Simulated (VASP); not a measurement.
# Be2CdO3 (P6/mmm) in VASP: notebook

Be2CdO3 is run at these levels: PBE; tasks: single point.

All numbers are computed with VASP 6.6.1; they aren't measurements. Logs are shortened: lines on timing, memory, paths and dates and some standing lists are left out, and cuts for length are marked.

**1. The cell of the first run**

Symmetry: P6/mmm, No. 191, hexagonal system. The conventional cell has a = 4.926 Å, b = 4.926 Å, c = 2.500 Å, α = 90.00°, β = 90.00°, γ = 120.00°. Be (site symmetry -6m2) has 6 O at 1.89 Å and 2 Be at 2.50 Å within 2.6 Å. Cd (site symmetry 6/mmm) has 2 Cd at 2.50 Å and 12 O at 2.76 Å and 6 Be at 2.84 Å within 3.3 Å. Within 2.6 Å of O (site symmetry mmm) lie 4 Be at 1.89 Å and 6 O at 2.46 to 2.50 Å.

The cell was generated, and may not be a known phase.

**2. Single point, PBE**

INCAR reads:

```
SYSTEM = Be2CdO3
PREC = Accurate
ENCUT = 700
EDIFF = 1E-6
ISMEAR = 0
SIGMA = 0.15
LREAL = .FALSE.
LASPH = .TRUE.
NELM = 120
ALGO = Normal
ISIF = 2
LWAVE = .FALSE.
LCHARG = .FALSE.
GGA = PE
NBANDS = 30
GGA_COMPAT = .FALSE.
```

KPOINTS reads:

```
Automatic mesh
0
G
  3 3 4
  0 0 0
```

POSCAR reads:

```
Be2CdO3
1.0
    4.9255912213      0.0000000000      0.0000000000
   -2.4627956106      4.2656871263      0.0000000000
    0.0000000000      0.0000000000      2.5003075953
Be Cd O
2 1 3
Direct
    0.3333333333      0.6666666667      0.0000000000
    0.6666666667      0.3333333333      0.0000000000
    0.0000000000      0.0000000000      0.0000000000
    0.5000000000      0.0000000000      0.5000000000
    0.5000000000      0.5000000000      0.5000000000
    0.0000000000      0.5000000000      0.5000000000
```

Potentials or basis: VASP PAW PBE potentials, release 64 (Be, Cd_sv_GW, O).

Started as:

```sh
$ cat potpaw_PBE.64/Be/POTCAR potpaw_PBE.64/Cd_sv_GW/POTCAR potpaw_PBE.64/O/POTCAR > POTCAR
$ mpirun -np 1 vasp_std > vasp.out
```

OUTCAR:

```text
SYSTEM = Be2CdO3
   PREC = Accurate
   ENCUT = 700
   EDIFF = 1E-6
   ISMEAR = 0
   LREAL = .FALSE.
   LASPH = .TRUE.
   NELM = 120
   ISIF = 2
   GGA = PE

 ion  position               nearest neighbor table
   1  0.333  0.667  0.000-   4 1.89   4 1.89   6 1.89   6 1.89   5 1.89   5 1.89
   2  0.667  0.333  0.000-   4 1.89   4 1.89   6 1.89   6 1.89   5 1.89   5 1.89
   3  0.000  0.000  0.000-
   4  0.500  0.000  0.500-   1 1.89   2 1.89   1 1.89   2 1.89
   5  0.500  0.500  0.500-   1 1.89   2 1.89   1 1.89   2 1.89
   6  0.000  0.500  0.500-   1 1.89   2 1.89   1 1.89   2 1.89

  LATTYP: Found a hexagonal cell.
 ALAT       =     4.9255912213
 C/A-ratio  =     0.5076157324

  Lattice vectors:

 A1 = (   4.9255912213,   0.0000000000,   0.0000000000)
 A2 = (  -2.4627956106,   4.2656871263,   0.0000000000)
 A3 = (   0.0000000000,   0.0000000000,   2.5003075953)

Analysis of symmetry for initial positions (statically):
=====================================================================
 Subroutine PRICEL returns:
 Original cell was already a primitive cell.

 Routine SETGRP: Setting up the symmetry group for a
 hexagonal supercell.

 Subroutine GETGRP returns: Found 24 space group operations
 (whereof 24 operations were pure point group operations)
 out of a pool of 24 trial point group operations.

The static configuration has the point symmetry D_6h.

Analysis of symmetry for dynamics (positions and initial velocities):
=====================================================================
 Subroutine PRICEL returns:
 Original cell was already a primitive cell.

 Routine SETGRP: Setting up the symmetry group for a
 hexagonal supercell.

 Subroutine GETGRP returns: Found 24 space group operations
 (whereof 24 operations were pure point group operations)
 out of a pool of 24 trial point group operations.

The dynamic configuration has the point symmetry D_6h.

 Subroutine INISYM returns: Found 24 space group operations
 (whereof 24 operations are pure point group operations),
 and found     1 'primitive' translations

----------------------------------------------------------------------------------------

                                     Primitive cell

  volume of cell :      52.5340

  direct lattice vectors                    reciprocal lattice vectors
     4.925591221  0.000000000  0.000000000     0.203021314  0.117214410  0.000000000
    -2.462795611  4.265687126  0.000000000     0.000000000  0.234428820  0.000000000
     0.000000000  0.000000000  2.500307595     0.000000000  0.000000000  0.399950791

  length of vectors
     4.925591221  4.925591221  2.500307595     0.234428820  0.234428820  0.399950791

  position of ions in fractional coordinates (direct lattice)
     0.333333333  0.666666667  0.000000000
     0.666666667  0.333333333  0.000000000
     0.000000000  0.000000000  0.000000000
     0.500000000  0.000000000  0.500000000
     0.500000000  0.500000000  0.500000000
     0.000000000  0.500000000  0.500000000

  ion indices of the primitive-cell ions
   primitive index   ion index
                 1           1
                 2           2
                 3           3
                 4           4
                 5           5
                 6           6

----------------------------------------------------------------------------------------

 KPOINTS: Automatic mesh

Automatic generation of k-mesh.
 Grid dimensions read from file:
 generate k-points for:    3    3    4

 Generating k-lattice:

  Cartesian coordinates                     Fractional coordinates (reciprocal lattice)
     0.067673771  0.039071470  0.000000000     0.333333333  0.000000000  0.000000000
     0.000000000  0.078142940  0.000000000     0.000000000  0.333333333  0.000000000
     0.000000000  0.000000000  0.099987698     0.000000000  0.000000000  0.250000000

  Length of vectors
     0.078142940  0.078142940  0.099987698

  Shift w.r.t. Gamma in fractional coordinates (k-lattice)
     0.000000000  0.000000000  0.000000000

 Subroutine IBZKPT returns following result:
 ===========================================

 Found      9 irreducible k-points:

 Following reciprocal coordinates:
            Coordinates               Weight
  0.000000  0.000000  0.000000      1.000000
  0.333333  0.000000  0.000000      6.000000
  0.333333  0.333333  0.000000      2.000000
  0.000000  0.000000  0.250000      2.000000
  0.333333  0.000000  0.250000     12.000000
  0.333333  0.333333  0.250000      4.000000
  0.000000  0.000000  0.500000      1.000000
  0.333333  0.000000  0.500000      6.000000
  0.333333  0.333333  0.500000      2.000000
   k-points           NKPTS =      9   k-points in BZ     NKDIM =      9   number of bands    NBANDS=     30
   number of dos      NEDOS =    301   number of ions     NIONS =      6
   total plane-waves  NPLWV =  55296
   dimension x,y,z NGX =    48 NGY =   48 NGZ =   24
   dimension x,y,z NGXF=    96 NGYF=   96 NGZF=   48
   ions per type =               2   1   3
   NGX,Y,Z   is equivalent  to a cutoff of  16.20, 16.20, 15.96 a.u.
   NGXF,Y,Z  is equivalent  to a cutoff of  32.40, 32.40, 31.92 a.u.
 SYSTEM =  Be2CdO3
   PREC   = accura    normal or accurate (medium, high low for compatibility)
   ISTART =      0    job   : 0-new  1-cont  2-samecut
   ICHARG =      2    charge: 1-file 2-atom 10-const
   ISPIN  =      1    spin polarized calculation?
   LNONCOLLINEAR =      F non collinear calculations
   LSORBIT =      F    spin-orbit coupling
   LASPH  =      T    aspherical Exc in radial PAW
   ENCUT  =  700.0 eV  51.45 Ry    7.17 a.u.  10.63 10.63  5.39*2*pi/ulx,y,z
   NELM   =    120;   NELMIN=  2; NELMDL= -5     # of ELM steps
   EDIFF  = 0.1E-05   stopping-criterion for ELM
   LREAL  =      F    real-space projection
   EDIFFG = 0.1E-04   stopping-criterion for IOM
   NSW    =      0    number of steps for IOM
   IBRION =     -1    ionic relax: 0-MD 1-quasi-New 2-CG
   NFREE  =      0    steps in history (QN), initial steepest desc. (CG)
   ISIF   =      2    stress and relaxation
   ISYM   =      2    0-nonsym 1-usesym 2-fastsym
   POTIM  = 0.5000    time-step for ionic-motion
   TEBEG  =    0.0;   TEEND  =   0.0 temperature during run
   PSTRESS=    0.0 pullay stress
   NELECT =      42.0000    total number of electrons
   NUPDOWN=      -1.0000    fix difference up-down
   EMIN   =  10.00;   EMAX   =-10.00  energy-range for DOS
   EFERMI =   0.00;   METHOD = LEGACY
   ISMEAR =     0;   SIGMA  =   0.15  broadening in eV -4-tet -1-fermi 0-gaus
   EFERMI_NEDOS =   21; number of points for ismear=-14 and -15
   IALGO  =     38    algorithm
   IMIX   =      4    mixing-type and parameters
     AMIX     =   0.40;   BMIX     =  1.00
     AMIX_MAG =   1.60;   BMIX_MAG =  1.00
  volume/ion in A,a.u.               =       8.76        59.09
  Fermi-wavevector in a.u.,A,eV,Ry     =   1.519419  2.871286 31.410889  2.308635
  Thomas-Fermi vector in A             =   2.628408
   LORBIT       =      0    0 simple, 1 ext, 2 COOP (PROOUT), +10 PAW based schemes
   GGA     = PE    functional components
   LHFCALC =     F    Hartree Fock is set to
   AEXX    =    0.0000 exact exchange contribution
   IVDW    =     0    specifies the selected vdW correction
   LEPSILON=     F    determine dielectric tensor
   LRPA    =     F    only Hartree local field effects (RPA)
 non-spin polarized calculation
 Gauss-broadening in eV      SIGMA  =   0.15
  energy-cutoff  :      700.00
  volume of cell :       52.53
 maximum number of plane-waves:      2238
 NGX is ok and might be reduce to    42
   NGX = 21   NGY = 21   NGZ = 11

 number of electron      42.0000007 magnetization

 Free energy of the ion-electron system (eV)
  ---------------------------------------------------
  ext. energy  EPLUGINS =         0.00000000
  ---------------------------------------------------
  free energy    TOTEN  =       -30.01780927 eV

  energy without entropy =      -29.98623106  energy(sigma->0) =      -30.00202016

 E-fermi :   6.1609     XC(G=0): -11.9175

 val. band max:        6.1412241839   @ k =   0.3333   0.0000   0.5000
 cond. band min:       6.2073958237   @ k =   0.0000   0.0000   0.5000
 fundamental gap:      0.0661716399
 Fermi energy:         6.1608921333

 k-point     1 :       0.0000    0.0000    0.0000
  band No.  band energies     occupation
      1     -96.9114      2.00000
      2     -57.9685      2.00000
      3     -57.9049      2.00000
      4     -57.9049      2.00000
      5     -13.3008      2.00000
      6     -11.2952      2.00000
[... 22 lines left out ...]
     29      19.4888      0.00000
     30      20.7551      0.00000

 k-point     2 :       0.3333    0.0000    0.0000
  band No.  band energies     occupation
      1     -96.9114      2.00000
      2     -57.9685      2.00000
      3     -57.9049      2.00000
      4     -57.9049      2.00000
      5     -12.9213      2.00000
      6     -11.8205      2.00000
[... 22 lines left out ...]
     29      19.0236      0.00000
     30      19.3836      0.00000

 k-point     3 :       0.3333    0.3333    0.0000
  band No.  band energies     occupation
      1     -96.9114      2.00000
      2     -57.9685      2.00000
      3     -57.9049      2.00000
      4     -57.9049      2.00000
      5     -12.3806      2.00000
      6     -12.3806      2.00000
[... 22 lines left out ...]
     29      18.8078      0.00000
     30      18.8078      0.00000

 k-point     4 :       0.0000    0.0000    0.2500
  band No.  band energies     occupation
      1     -96.8975      2.00000
      2     -58.1132      2.00000
      3     -57.8918      2.00000
      4     -57.8918      2.00000
      5     -12.7042      2.00000
      6     -10.6981      2.00000
[... 22 lines left out ...]
     29      17.9804      0.00000
     30      19.9342      0.00000

 k-point     5 :       0.3333    0.0000    0.2500
  band No.  band energies     occupation
      1     -96.8975      2.00000
      2     -58.1132      2.00000
      3     -57.8918      2.00000
      4     -57.8918      2.00000
      5     -12.3461      2.00000
      6     -11.2324      2.00000
[... 22 lines left out ...]
     29      17.7213      0.00000
     30      19.3974      0.00000

 k-point     6 :       0.3333    0.3333    0.2500
  band No.  band energies     occupation
      1     -96.8975      2.00000
      2     -58.1132      2.00000
      3     -57.8918      2.00000
      4     -57.8918      2.00000
      5     -11.8177      2.00000
      6     -11.8177      2.00000
[... 22 lines left out ...]
     29      18.4261      0.00000
     30      18.4261      0.00000

 k-point     7 :       0.0000    0.0000    0.5000
  band No.  band energies     occupation
      1     -96.8836      2.00000
      2     -58.2562      2.00000
      3     -57.8787      2.00000
      4     -57.8787      2.00000
      5     -11.9658      2.00000
      6      -9.9576      2.00000
[... 22 lines left out ...]
     29      19.1035      0.00000
     30      20.7082      0.00000

 k-point     8 :       0.3333    0.0000    0.5000
  band No.  band energies     occupation
      1     -96.8836      2.00000
      2     -58.2562      2.00000
      3     -57.8787      2.00000
      4     -57.8787      2.00000
      5     -11.6413      2.00000
      6     -10.5059      2.00000
[... 22 lines left out ...]
     29      16.9181      0.00000
     30      20.6535      0.00000

 k-point     9 :       0.3333    0.3333    0.5000
  band No.  band energies     occupation
      1     -96.8836      2.00000
      2     -58.2562      2.00000
      3     -57.8787      2.00000
      4     -57.8787      2.00000
      5     -11.1304      2.00000
      6     -11.1304      2.00000
[... 22 lines left out ...]
     29      18.9328      0.00000
     30      18.9328      0.00000

------------------------ aborting loop because EDIFF is reached ----------------------------------------

  FORCE on cell =-STRESS in cart. coord.  units (eV):
  Direction    XX          YY          ZZ          XY          YZ          ZX
  --------------------------------------------------------------------------------------
  -------------------------------------------------------------------------------------
  Total        0.0923680      0.0923680     -0.1353581      0.0000000      0.0000000      0.0000000
  in kB        2.8170280      2.8170280     -4.1281359      0.0000000      0.0000000      0.0000000
  external PRESSURE =       0.5019734 kB  Pullay stress =       0.0000000 kB

 VOLUME and BASIS-vectors are now :
 -----------------------------------------------------------------------------
  energy-cutoff  :      700.00
  volume of cell :       52.53
      direct lattice vectors                 reciprocal lattice vectors
     4.925591221  0.000000000  0.000000000     0.203021314  0.117214410  0.000000000
    -2.462795611  4.265687126  0.000000000     0.000000000  0.234428820  0.000000000
     0.000000000  0.000000000  2.500307595     0.000000000  0.000000000  0.399950791

 POSITION                                       TOTAL-FORCE (eV/Angst)
 -----------------------------------------------------------------------------------
     -0.00000      2.84379      0.00000         0.000000      0.000000     -0.000000
      2.46280      1.42190      0.00000        -0.000000     -0.000000      0.000000
      0.00000      0.00000      0.00000        -0.000000      0.000000     -0.000000
      2.46280      0.00000      1.25015        -0.000000      0.000000     -0.000000
      1.23140      2.13284      1.25015        -0.000000      0.000000     -0.000000
     -1.23140      2.13284      1.25015        -0.000000      0.000000     -0.000000
 -----------------------------------------------------------------------------------
    total drift:                                0.000000     -0.000000     -0.000000

  FREE ENERGIE OF THE ION-ELECTRON SYSTEM (eV)
  ---------------------------------------------------
  free  energy   TOTEN  =       -30.0178092704 eV

  energy  without entropy=      -29.9862310551  energy(sigma->0) =      -30.00202016
```

It took 1.8 min on 1 thread of AMD EPYC, shared host; peak memory 0.21 GiB.

What came out:

```yaml
Free_energy: -30.0178 eV
Pressure: 0.1 GPa
Band_gap_on_the_k_mesh: zero (bands 21 and 22 overlap by 0.47 eV)
```

Caveat: the k points lie up to 0.63 Å⁻¹ apart; semilocal functionals underestimate gaps, and a narrow one can read as zero.

(Continued in part 2 of 2.)

The gap in the log of VASP goes by the Fermi energy; the results here count the filled bands.